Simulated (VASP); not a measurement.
Here is a VASP 6.6.1 calculation.

File INCAR:

```
SYSTEM = Hg
ALGO = Normal
EDIFF = 1E-6
ENCUT = 400
GGA = PE
GGA_COMPAT = .False.
ISIF = 2
ISMEAR = 0
LASPH = .True.
LCHARG = .False.
LREAL = .False.
LWAVE = .False.
NBANDS = 19
NELM = 120
PREC = Accurate
SIGMA = 0.1
```

The input KPOINTS:

```
k-points
0
Gamma
  9 9 10
  0 0 0
```

The input POSCAR:

```
Hg
1.0
    4.9600000000      0.0000000000      0.0000000000
   -2.4800000000      4.2954860028      0.0000000000
    0.0000000000      0.0000000000      3.6500000000
Hg
2
Direct
    0.3333333333      0.6666666667      0.4500000000
    0.6666666667      0.3333333333      0.5500000000
```

Potentials or basis: VASP PAW PBE potentials, release 64 (Hg).

Run with:

```bash
$ cat potpaw_PBE.64/Hg/POTCAR > POTCAR
$ mpirun -np 1 vasp_std > vasp.out
```

Estimate the pressure.

1.0 GPa.

Estimate the band gap on the k mesh.

zero (bands 12 and 13 overlap by 1.72 eV).

What does it give for the largest force?

0.134 eV/Å.

Forces on the atoms (eV/Å):
```
Hg   0.000  0.000 -0.134
Hg   0.000  0.000  0.134
```

Caveat: spin-orbit coupling is left out, which moves the levels of the heavy elements.

Run time: the PBE single point behind this (2 atoms in its input) took 46 s (wall time) on one MPI rank of AMD EPYC 7R13 (Zen 3). The host was shared with other jobs, which can slow a run.
